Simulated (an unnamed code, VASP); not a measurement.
**ZnSe3: VASP beside the unnamed code**

```
Zn Se
1.0
     4.05260    0.00000    0.00000
     0.00000    4.05098    0.00000
     0.00000    0.00000   16.00440
Zn Se
2 6
Direct
  0.00000 0.00000 0.00001
  0.50000 0.50000 0.99999
  0.00000 0.00000 0.34106
  0.50000 0.00000 0.42107
  0.50000 0.50000 0.65894
  0.00000 0.50000 0.57893
  0.00000 0.50000 0.09458
  0.50000 0.00000 0.90542
```

Alike in both runs: task single point; functional PBE; k mesh 8 × 8 × 2; occupations gaussian, width 0.1 eV; no spin polarisation.

```csv
,VASP,unnamed code
version,VASP 6.6.1,unnamed code
potentials or method,"VASP PAW PBE potentials, release 64 (Zn, Se)","scalar-relativistic, plane waves, PAW"
plane-wave cutoff (eV),520,420
valence electrons in the cell,60,120
```

|  | VASP | unnamed code | unnamed code less VASP |
| --- | --- | --- | --- |
| gap on the k mesh at the Fermi level (eV) | none | none | - |
| pressure (GPa) | 0.1 | 0.0 | -0.11 |
| rms of the force components (eV/Å) | 0.014 | 0.002 | -0.0119 |

Atom by atom the forces differ by 0.015 eV/Å (rms over components). A gap of «none» marks a metal or a gap that the smearing closes. With one functional, cell and mesh, what is left measures potentials, basis and numerics. VASP's potentials hold 60 valence electrons a cell and the unnamed code's 120, so a difference there can come from the potentials and not from the codes.

Time and hardware:

- unnamed code: 5.8 min of wall time on 1 thread of an Arm Neoverse V1, started by `dft run input.yaml --threads 1 --pin off --max-ram 2560MiB --backend cpu --events-out ev --progress --plain --runs-dir out`.

Each time is that of a single run on a shared host, so it is rough. A run may also have computed things that aren't shown. The unnamed code was a development build.
